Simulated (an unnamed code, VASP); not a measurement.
**ZrS2 in VASP and in the unnamed code**

```
CELL_PARAMETERS angstrom
3.69138 0.00000 0.00000
-1.84569 3.19683 0.00000
0.00000 0.00000 6.04108
ATOMIC_POSITIONS crystal
Zr 0.00000 0.00000 0.00000
S 0.66667 0.33333 0.76209
S 0.33333 0.66667 0.23791
```

Alike in both runs: task single point; functional PBE; k mesh 6 × 6 × 4; no spin polarisation.

|  | VASP | unnamed code |
| --- | --- | --- |
| version | VASP 6.6.1 | unnamed code |
| potentials or method | VASP PAW PBE potentials, release 64 (Zr_sv, S), cutoff 500 eV | all-electron (LAPW or listed datasets) |
| occupations | methfessel-paxton of order 1, width 0.01 eV | cold, width 0.01 eV |

The unnamed code gave:

- gap on the k mesh at the Fermi level (eV): 1.07
- pressure (GPa): 0.5
- traceless stress, the component that is largest in VASP (GPa): 0.61
- rms of the force components (eV/Å): 0.019

Task: Estimate VASP's values.

Result: gap on the k mesh at the Fermi level (eV): 1.07; pressure (GPa): 0.5; traceless stress, the component that is largest in VASP (GPa): 0.65; rms of the force components (eV/Å): 0.021.

Atom by atom the forces differ by 0.002 eV/Å (rms over components). The unnamed code ran all-electron here, and VASP with PAW potentials.
